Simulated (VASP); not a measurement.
Write the native input for VASP 6.6.1 that does the following.

```
Task                   : single point
Functional             : PBE
Potentials or basis    : VASP PAW PBE potentials, release 64 (Na_pv, B)
Cutoff                 : 500 eV
k mesh                 : 3 × 4 × 4
Occupations            : gaussian, width 0.2 eV
Spin                   : no spin polarisation
Dipole correction      : no
Further INCAR settings : ALGO = Normal; EDIFF = 1e-06; NBANDS = 30
```

The structure of NaB4 lies in POSCAR:

```
NaB4
1.0
    6.9867398016      0.0000000000      0.0000000000
    0.0000000000      4.5287101622      1.8130947315
    0.0000000000     -4.5287101622      1.8130947315
Na B
2 8
Direct
    0.5000000000      0.6286907969      0.0723151702
    0.5000000000      0.0723151702      0.6286907969
    0.8792007396      0.8693718354      0.3679200796
    0.1207992604      0.3679200796      0.8693718354
    0.8792007396      0.3679200796      0.8693718354
    0.1207992604      0.8693718354      0.3679200796
    0.5000000000      1.1301157156      1.1301157156
    0.0000000000     -0.0297777160      0.7640287122
    0.0000000000      0.7640287122     -0.0297777160
    0.5000000000      0.5706933612      0.5706933612
```

The cell was generated, and may not be a known phase.

These files were run (other wordings do the same):

INCAR

```
SYSTEM = NaB4
ALGO = Normal ; EDIFF = 1E-6
ENCUT = 500 ; GGA = PE
GGA_COMPAT = .False. ; ISIF = 2
ISMEAR = 0 ; LASPH = .True.
LCHARG = .False. ; LREAL = .False.
LWAVE = .False. ; NBANDS = 30
NELM = 120 ; PREC = Accurate
SIGMA = 0.2
```

KPOINTS

```
k-points
0
Gamma
  3 4 4
  0 0 0
```

Potentials or basis: VASP PAW PBE potentials, release 64 (Na_pv, B).

Command:

```console
$ cat potpaw_PBE.64/Na_pv/POTCAR potpaw_PBE.64/B/POTCAR > POTCAR
$ mpirun -np 1 vasp_std > vasp.out
```

It gave:

* Pressure: 0.3 GPa
* Largest force: 0.050 eV/Å
* Band gap on the k mesh: zero (bands 19 and 20 overlap by 0.52 eV)

Caveat: the k points lie up to 0.47 Å⁻¹ apart, too coarse for converged energies and pressures of a metal; atoms lie so close that the PAW spheres overlap strongly, which falsifies energies and pressures.

Wall time 100 s on 1 thread of Intel Xeon 8259CL, with other jobs on the host, peak memory 0.25 GiB.
